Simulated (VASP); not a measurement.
Input of a VASP 6.6.1 run:

Contents of INCAR:

```
  PREC = Accurate
  ENCUT = 500
  EDIFF = 1E-6
  ISMEAR = -1
  SIGMA = 0.06122561905347299
  LREAL = F
  LASPH = T
  NELM = 120
  ALGO = Normal
  ISIF = 2
  LWAVE = F
  LCHARG = T
  GGA = PE
  LELF = T
  LVHAR = T
  NBANDS = 19
  GGA_COMPAT = F
```

File KPOINTS:

```
regular mesh
0
Gamma
  37 37 37
```

POSCAR

```
Cr
1.0
    0.0000000000      2.5982524351      2.5982524351
    2.5982524351      0.0000000000      2.5982524351
    2.5982524351      2.5982524351      0.0000000000
Cr
2
Direct
    0.0000000000      0.0000000000      0.0000000000
    0.2500000000      0.2500000000      0.2500000000
```

Potentials or basis: VASP PAW PBE potentials, release 64 (Cr_pv).

Command:

```bash
$ cat potpaw_PBE.64/Cr_pv/POTCAR > POTCAR
$ mpirun -np 1 vasp_std > vasp.out
```

(1) What does it give for the band gap on the k mesh?

(2) What does it give for the pressure?

Results:

(1) zero (bands 12 and 13 overlap by 0.59 eV).

(2) -5.4 GPa.

Caveat: the cell stands under tension; the run has no spin polarisation.

Timing: the PBE single point behind this (2 atoms in its input) took 13 min on one MPI rank of Intel Xeon Platinum 8488C (Sapphire Rapids). The host was shared with other jobs.
